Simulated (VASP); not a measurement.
# YGa3As2 (P-4m2) in VASP: relaxation of cell and atoms with PBE

Aim: the relaxation of cell and atoms of YGa3As2 with PBE.

Everything below comes from runs of VASP 6.6.1. Logs are shortened: lines on timing, memory, paths and dates and some standing lists are left out, and cuts for length are marked.

### 1 The cell of the first run

Symmetry: P-4m2, No. 115, tetragonal system. Conventional cell: a = 4.372 Å, b = 4.372 Å, c = 6.183 Å, α = 90.00°, β = 90.00°, γ = 90.00°. Within 3.5 Å of Y (site symmetry -4m2) lie 4 As at 2.68 Å and 6 Ga at 3.09 Å. Ga (site symmetry -4m2) has 4 As at 2.68 Å and 2 Ga at 3.09 Å and 4 Y at 3.09 Å within 3.5 Å. Within 3.5 Å of Ga (site symmetry -4m2) lie 4 As at 2.68 Å and 2 Y at 3.09 Å and 4 Ga at 3.09 Å. Ga (site symmetry -4m2) has 4 As at 2.68 Å and 6 Ga at 3.09 Å within 3.5 Å. As (site symmetry 2mm) has 2 Y at 2.68 Å and 6 Ga at 2.68 Å within 3.5 Å.

### 2 Relaxation of cell and atoms, PBE

INCAR

```
SYSTEM = YGa3As2
  PREC = Accurate
  ENCUT = 510
  EDIFF = 1E-7
  ISMEAR = 0
  SIGMA = 0.1
  LREAL = .False.
  LASPH = .True.
  NELM = 120
  ALGO = Normal
  ISIF = 3
  LWAVE = .False.
  LCHARG = .False.
  GGA = PE
  IBRION = 2
  NSW = 90
  EDIFFG = -0.04
  GGA_COMPAT = .False.
  NELMIN = 4
```

KPOINTS

```
Automatic mesh
0
Gamma
  4 4 4
  0 0 0
```

POSCAR

```
YGa3As2
1.0
    4.3723391900      0.0000000000      0.0000000000
    0.0000000000      4.3723391900      0.0000000000
    0.0000000000      0.0000000000      6.1834213800
Y Ga As
1 3 2
Direct
    0.5000000000      0.5000000000      0.0000000000
    0.0000000000      0.0000000000      0.0000000000
    0.5000000000      0.5000000000      0.5000000000
    0.0000000000      0.0000000000      0.5000000000
    0.5000000000      0.0000000000      0.7500000000
    0.0000000000      0.5000000000      0.2500000000
```

Potentials or basis: VASP PAW PBE potentials, release 64 (Y_sv, Ga_d, As_d).

The run is started by

```
> cat potpaw_PBE.64/Y_sv/POTCAR potpaw_PBE.64/Ga_d/POTCAR potpaw_PBE.64/As_d/POTCAR > POTCAR
> mpirun -np 1 vasp_std > vasp.out
```

OUTCAR:

```text
SYSTEM = YGa3As2
   PREC = Accurate
   ENCUT = 510
   EDIFF = 1E-7
   ISMEAR = 0
   LREAL = .False.
   LASPH = .True.
   NELM = 120
   ISIF = 3
   GGA = PE
   IBRION = 2
   NSW = 90
   EDIFFG = -0.04
   NELMIN = 4

 ion  position               nearest neighbor table
   1  0.500  0.500  0.000-   5 2.68   6 2.68   5 2.68   6 2.68   3 3.09   3 3.09   2 3.09   2 3.09
                             2 3.09   2 3.09
   2  0.000  0.000  0.000-   5 2.68   6 2.68   6 2.68   5 2.68   1 3.09   1 3.09   1 3.09   1 3.09

   3  0.500  0.500  0.500-   5 2.68   6 2.68   5 2.68   6 2.68   1 3.09   1 3.09
   4  0.000  0.000  0.500-   5 2.68   6 2.68   6 2.68   5 2.68
   5  0.500  0.000  0.750-   1 2.68   2 2.68   3 2.68   4 2.68   1 2.68   3 2.68   2 2.68   4 2.68

   6  0.000  0.500  0.250-   1 2.68   2 2.68   3 2.68   4 2.68   2 2.68   4 2.68   1 2.68   3 2.68

  LATTYP: Found a simple tetragonal cell.
 ALAT       =     4.3723391900
 C/A-ratio  =     1.4142135620

  Lattice vectors:

 A1 = (   4.3723391900,   0.0000000000,   0.0000000000)
 A2 = (   0.0000000000,   4.3723391900,   0.0000000000)
 A3 = (   0.0000000000,   0.0000000000,   6.1834213800)

Analysis of symmetry for initial positions (statically):
=====================================================================
 Subroutine PRICEL returns:
 Original cell was already a primitive cell.

 Routine SETGRP: Setting up the symmetry group for a
 simple tetragonal supercell.

 Subroutine GETGRP returns: Found  8 space group operations
 (whereof  8 operations were pure point group operations)
 out of a pool of 16 trial point group operations.

The static configuration has the point symmetry D_2d.

Analysis of symmetry for dynamics (positions and initial velocities):
=====================================================================
 Subroutine PRICEL returns:
 Original cell was already a primitive cell.

 Routine SETGRP: Setting up the symmetry group for a
 simple tetragonal supercell.

 Subroutine GETGRP returns: Found  8 space group operations
 (whereof  8 operations were pure point group operations)
 out of a pool of 16 trial point group operations.

The dynamic configuration has the point symmetry D_2d.

 Subroutine INISYM returns: Found  8 space group operations
 (whereof  8 operations are pure point group operations),
 and found     1 'primitive' translations

----------------------------------------------------------------------------------------

                                     Primitive cell

  volume of cell :     118.2106

  direct lattice vectors                    reciprocal lattice vectors
     4.372339190  0.000000000  0.000000000     0.228710527  0.000000000  0.000000000
     0.000000000  4.372339190  0.000000000     0.000000000  0.228710527  0.000000000
     0.000000000  0.000000000  6.183421380     0.000000000  0.000000000  0.161722765

  length of vectors
     4.372339190  4.372339190  6.183421380     0.228710527  0.228710527  0.161722765

  position of ions in fractional coordinates (direct lattice)
     0.500000000  0.500000000  0.000000000
     0.000000000  0.000000000  0.000000000
     0.500000000  0.500000000  0.500000000
     0.000000000  0.000000000  0.500000000
     0.500000000  0.000000000  0.750000000
     0.000000000  0.500000000  0.250000000

  ion indices of the primitive-cell ions
   primitive index   ion index
                 1           1
                 2           2
                 3           3
                 4           4
                 5           5
                 6           6

----------------------------------------------------------------------------------------

 KPOINTS: Automatic mesh

Automatic generation of k-mesh.
 Grid dimensions read from file:
 generate k-points for:    4    4    4

 Generating k-lattice:

  Cartesian coordinates                     Fractional coordinates (reciprocal lattice)
     0.057177632  0.000000000  0.000000000     0.250000000  0.000000000  0.000000000
     0.000000000  0.057177632  0.000000000     0.000000000  0.250000000  0.000000000
     0.000000000  0.000000000  0.040430691     0.000000000  0.000000000  0.250000000

  Length of vectors
     0.057177632  0.057177632  0.040430691

  Shift w.r.t. Gamma in fractional coordinates (k-lattice)
     0.000000000  0.000000000  0.000000000

 Subroutine IBZKPT returns following result:
 ===========================================

 Found     18 irreducible k-points:

 Following reciprocal coordinates:
            Coordinates               Weight
  0.000000  0.000000  0.000000      1.000000
  0.250000  0.000000  0.000000      4.000000
  0.500000  0.000000  0.000000      2.000000
  0.250000  0.250000  0.000000      4.000000
  0.500000  0.250000  0.000000      4.000000
  0.500000  0.500000  0.000000      1.000000
[... 10 lines left out ...]
  0.500000  0.250000  0.500000      4.000000
  0.500000  0.500000  0.500000      1.000000
   k-points           NKPTS =     18   k-points in BZ     NKDIM =     18   number of bands    NBANDS=     48
   number of dos      NEDOS =    301   number of ions     NIONS =      6
   total plane-waves  NPLWV =  49152
   dimension x,y,z NGX =    32 NGY =   32 NGZ =   48
   dimension x,y,z NGXF=    64 NGYF=   64 NGZF=   96
   ions per type =               1   3   2
   NGX,Y,Z   is equivalent  to a cutoff of  12.17, 12.17, 12.91 a.u.
   NGXF,Y,Z  is equivalent  to a cutoff of  24.33, 24.33, 25.81 a.u.
 SYSTEM =  YGa3As2
   PREC   = accura    normal or accurate (medium, high low for compatibility)
   ISTART =      0    job   : 0-new  1-cont  2-samecut
   ICHARG =      2    charge: 1-file 2-atom 10-const
   ISPIN  =      1    spin polarized calculation?
   LNONCOLLINEAR =      F non collinear calculations
   LSORBIT =      F    spin-orbit coupling
   LASPH  =      T    aspherical Exc in radial PAW
   ENCUT  =  510.0 eV  37.48 Ry    6.12 a.u.   8.05  8.05 11.39*2*pi/ulx,y,z
   NELM   =    120;   NELMIN=  4; NELMDL= -5     # of ELM steps
   EDIFF  = 0.1E-06   stopping-criterion for ELM
   LREAL  =      F    real-space projection
   EDIFFG = -.4E-01   stopping-criterion for IOM
   NSW    =     90    number of steps for IOM
   IBRION =      2    ionic relax: 0-MD 1-quasi-New 2-CG
   NFREE  =      1    steps in history (QN), initial steepest desc. (CG)
   ISIF   =      3    stress and relaxation
   ISYM   =      2    0-nonsym 1-usesym 2-fastsym
   POTIM  = 0.5000    time-step for ionic-motion
   TEBEG  =    0.0;   TEEND  =   0.0 temperature during run
   PSTRESS=    0.0 pullay stress
   NELECT =      80.0000    total number of electrons
   NUPDOWN=      -1.0000    fix difference up-down
   EMIN   =  10.00;   EMAX   =-10.00  energy-range for DOS
   EFERMI =   0.00;   METHOD = LEGACY
   ISMEAR =     0;   SIGMA  =   0.10  broadening in eV -4-tet -1-fermi 0-gaus
   EFERMI_NEDOS =   21; number of points for ismear=-14 and -15
   IALGO  =     38    algorithm
   IMIX   =      4    mixing-type and parameters
     AMIX     =   0.40;   BMIX     =  1.00
     AMIX_MAG =   1.60;   BMIX_MAG =  1.00
  volume/ion in A,a.u.               =      19.70       132.95
  Fermi-wavevector in a.u.,A,eV,Ry     =   1.437317  2.716136 28.108017  2.065881
  Thomas-Fermi vector in A             =   2.556408
   LORBIT       =      0    0 simple, 1 ext, 2 COOP (PROOUT), +10 PAW based schemes
   GGA     = PE    functional components
   LHFCALC =     F    Hartree Fock is set to
   AEXX    =    0.0000 exact exchange contribution
   IVDW    =     0    specifies the selected vdW correction
   LEPSILON=     F    determine dielectric tensor
   LRPA    =     F    only Hartree local field effects (RPA)
 conjugate gradient relaxation of ions
 non-spin polarized calculation
 Gauss-broadening in eV      SIGMA  =   0.10
  energy-cutoff  :      510.00
  volume of cell :      118.21
 maximum number of plane-waves:      3144
   NGX = 17   NGY = 17   NGZ = 23

--------------------------------------- Ionic step        1  -------------------------------------------

 number of electron      80.0000026 magnetization

 Free energy of the ion-electron system (eV)
  ---------------------------------------------------
  ext. energy  EPLUGINS =         0.00000000
  ---------------------------------------------------
  free energy    TOTEN  =       -24.36827835 eV

  energy without entropy =      -24.33240475  energy(sigma->0) =      -24.35034155

 E-fermi :   5.4631     XC(G=0): -10.9406

 val. band max:        5.4617490105   @ k =   0.2500   0.2500   0.5000
 cond. band min:       5.4724337506   @ k =   0.2500   0.2500   0.0000
 fundamental gap:      0.0106847402
 Fermi energy:         5.4631327116

 k-point     1 :       0.0000    0.0000    0.0000
  band No.  band energies     occupation
      1     -37.0644      2.00000
      2     -30.7454      2.00000
      3     -30.7442      2.00000
      4     -30.7418      2.00000
      5     -30.7418      2.00000
      6     -30.7060      2.00000
[... 1020 lines left out ...]
  FREE ENERGIE OF THE ION-ELECTRON SYSTEM (eV)
  ---------------------------------------------------
  free  energy   TOTEN  =       -25.5379118556 eV

  energy  without entropy=      -25.5037075766  energy(sigma->0) =      -25.52080972

[... ionic steps 4 to 22 ...]

--------------------------------------- Ionic step       23  -------------------------------------------

 number of electron      79.9999935 magnetization

------------------------ aborting loop because EDIFF is reached ----------------------------------------

  FORCE on cell =-STRESS in cart. coord.  units (eV):
  Direction    XX          YY          ZZ          XY          YZ          ZX
  --------------------------------------------------------------------------------------
  -------------------------------------------------------------------------------------
  Total       -0.0153090     -0.0153090      0.2538695      0.0000000      0.0000000      0.0000000
  in kB       -0.1644697     -0.1644697      2.7274128      0.0000000      0.0000000      0.0000000
  external PRESSURE =       0.7994911 kB  Pullay stress =       0.0000000 kB
[... 65 lines left out ...]
  energy  without entropy=      -25.8273281412  energy(sigma->0) =      -25.83409313

--------------------------------------- Ionic step       25  -------------------------------------------

 number of electron      79.9999964 magnetization

 Free energy of the ion-electron system (eV)
  ---------------------------------------------------
  ext. energy  EPLUGINS =         0.00000000
  ---------------------------------------------------
  free energy    TOTEN  =       -25.84158782 eV

  energy without entropy =      -25.82822123  energy(sigma->0) =      -25.83490453

 E-fermi :   3.3972     XC(G=0):  -9.7758

 val. band max:        3.3871941600   @ k =   0.2500   0.0000   0.0000
 cond. band min:       3.4427375096   @ k =   0.2500   0.2500   0.5000
 fundamental gap:      0.0555433496
 Fermi energy:         3.3972391179

 k-point     1 :       0.0000    0.0000    0.0000
  band No.  band energies     occupation
      1     -39.4225      2.00000
      2     -32.1562      2.00000
      3     -32.1562      2.00000
      4     -32.1562      2.00000
      5     -32.1559      2.00000
      6     -32.0602      2.00000
[... 940 lines left out ...]
  FREE ENERGIE OF THE ION-ELECTRON SYSTEM (eV)
  ---------------------------------------------------
  free  energy   TOTEN  =       -25.8415878233 eV

  energy  without entropy=      -25.8282212285  energy(sigma->0) =      -25.83490453

 reached required accuracy - stopping structural energy minimisation
```

It took 39 min on 1 thread of Intel Xeon Platinum 8259CL at 2.50GHz (Skylake/Cascade Lake), shared host; peak memory 0.28 GiB.

What came out:

* Free energy: -25.8416 eV
* Relaxed volume: 24.92 Å³/atom
* Relaxed cell: a = 4.380 Å, b = 4.380 Å, c = 7.797 Å, α = 90.00°, β = 90.00°, γ = 90.00°
* Space group after relaxing (to 0.1 Å): P-4m2 (No. 115)
* Energy gained by relaxing: 245.6 meV/atom
* Ionic steps: 25
* Pressure after relaxing: 0.0 GPa
* Largest force after relaxing: 0.012 eV/Å
* Band gap on the k mesh: zero (bands 40 and 41 overlap by 1.55 eV)

Forces on the atoms (eV/Å):
```
Y    0.000  0.000  0.000
Ga   0.000  0.000  0.000
Ga   0.000  0.000  0.000
Ga   0.000  0.000  0.000
As   0.000  0.000  0.012
As   0.000  0.000 -0.012
```

Stress tensor (GPa, compression positive):
```
-0.05  0.00  0.00
 0.00 -0.05  0.00
 0.00  0.00  0.20
```

The path:
```csv
step,energy change (eV),largest force (eV/Å),pressure (GPa),volume (Å³)
1,0.0000,1.5392,14.46,118.21
2,-1.1512,0.2333,-1.18,151.31
3,-1.1696,0.1054,0.16,146.56
4,-1.1696,0.1231,-0.04,147.17
5,-1.1776,0.1332,-0.06,147.41
6,-1.2059,0.1868,-0.10,148.09
7,-1.2788,0.2433,-0.28,149.25
8,-1.4192,0.2761,-0.95,150.81
9,-1.1722,0.3001,-1.22,151.10
10,-1.4437,0.2526,-1.02,151.07
11,-1.4470,0.2461,-1.09,151.16
12,-1.4562,0.2068,-0.82,150.10
13,-1.4610,0.1631,-0.47,148.87
14,-1.4612,0.1531,-0.38,148.58
15,-1.4647,0.1295,-0.20,148.17
16,-1.4677,0.0887,0.12,147.44
17,-1.4679,0.0777,0.21,147.23
18,-1.4688,0.0785,0.14,147.58
19,-1.4704,0.0820,-0.05,148.59
20,-1.4696,0.0896,-0.40,150.62
21,-1.4707,0.0848,-0.16,149.25
22,-1.4717,0.0653,-0.07,149.20
23,-1.4726,0.0280,0.08,149.13
24,-1.4726,0.0199,0.11,149.12
25,-1.4733,0.0121,0.03,149.54
```

Final structure:
```
CELL_PARAMETERS angstrom
4.37955 0.00000 0.00000
0.00000 4.37955 0.00000
0.00000 0.00000 7.79653
ATOMIC_POSITIONS crystal
Y 0.50000 0.50000 0.00000
Ga 0.00000 0.00000 0.00000
Ga 0.50000 0.50000 0.50000
Ga 0.00000 0.00000 0.50000
As 0.50000 0.00000 0.76996
As 0.00000 0.50000 0.23004
```

Caveat: the volume moved by over 15 % at a fixed basis, so the end points are rough.

The gap in the log of VASP goes by the Fermi energy; the results here count the filled bands.